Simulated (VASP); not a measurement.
Mn:

```
CELL_PARAMETERS angstrom
2.68220 0.00000 0.00000
0.00000 2.68220 0.00000
0.00000 0.00000 3.02682
ATOMIC_POSITIONS crystal
Mn 0.00000 0.50000 0.21912
Mn 0.50000 0.00000 0.78088
```

```yaml
Program: VASP 6.6.1
Task: relaxation of cell and atoms
Functional: PBE
Potentials_or_basis: VASP PAW PBE potentials, release 64 (Mn_pv)
Cutoff: 600 eV
k_mesh: 20 × 20 × 18
Occupations: gaussian, width 0.1 eV
Spin: no spin polarisation
```

At the start: pressure 0.2 GPa; volume 10.89 Å³/atom.

Q: Where does the relaxation end?

A: Over 38 steps the energy falls by 78.6 meV/atom and the volume is 10.73 Å³/atom (-1.4 %); space group Fm-3m (No. 225, to 0.05 Å).

Step by step:
```csv
step,energy change (eV),largest force (eV/Å),pressure (GPa),volume (Å³)
1,0.0000,0.2337,0.21,21.78
2,-0.0041,0.1328,-0.96,21.82
3,-0.0064,0.0337,-2.74,21.90
4,-0.0086,0.0376,-2.16,21.82
5,-0.0136,0.0504,0.22,21.60
6,-0.0155,0.0371,5.61,21.15
7,-0.0164,0.0484,3.36,21.33
8,-0.0179,0.0434,3.60,21.30
9,-0.0225,0.0278,4.43,21.23
10,-0.0300,0.0383,6.52,21.07
11,-0.0105,0.5842,12.78,20.75
12,-0.0311,0.0793,7.45,21.02
13,-0.0366,0.1286,6.83,21.06
14,-0.0460,0.3478,5.70,21.18
15,-0.0462,0.4253,5.45,21.21
16,-0.0523,0.3909,3.83,21.32
17,-0.0636,0.2963,-0.75,21.64
18,-0.0566,0.1393,-8.72,22.30
19,-0.0655,0.2381,-3.63,21.86
20,-0.0734,0.2113,-3.55,21.84
21,-0.0961,0.1143,-3.38,21.78
22,-0.1295,0.1825,-1.98,21.65
23,-0.0314,1.4693,6.23,21.31
24,-0.1308,0.3471,-1.20,21.61
25,-0.1437,0.3194,0.73,21.44
26,-0.1497,0.2712,3.39,21.23
27,-0.1557,0.0820,-1.13,21.56
28,-0.1559,0.1126,-0.53,21.50
29,-0.1568,0.0494,0.15,21.46
30,-0.1570,0.0115,0.49,21.43
31,-0.1570,0.0054,0.35,21.43
32,-0.1570,0.0058,0.57,21.42
33,-0.1570,0.0016,0.71,21.43
34,-0.1570,0.0346,-0.51,21.51
35,-0.1571,0.0169,-0.03,21.47
36,-0.1571,0.0191,-0.08,21.47
37,-0.1572,0.0138,-0.06,21.47
38,-0.1572,0.0082,-0.02,21.47
```

Final structure:
```
CELL_PARAMETERS angstrom
2.47830 0.00000 0.00000
0.00000 2.47830 0.00000
0.00000 0.00000 3.49492
ATOMIC_POSITIONS crystal
Mn 0.00000 0.50000 0.25016
Mn 0.50000 0.00000 0.74984
```

Caveat: the run has no spin polarisation.

Run time: the PBE cell relaxation behind this (2 atoms in its input) needed 34 min on one MPI rank of Intel Xeon Platinum 8488C (Sapphire Rapids). Command: `mpirun -np 1 vasp_std > vasp.out`. The host was shared with other jobs, which can slow a run.
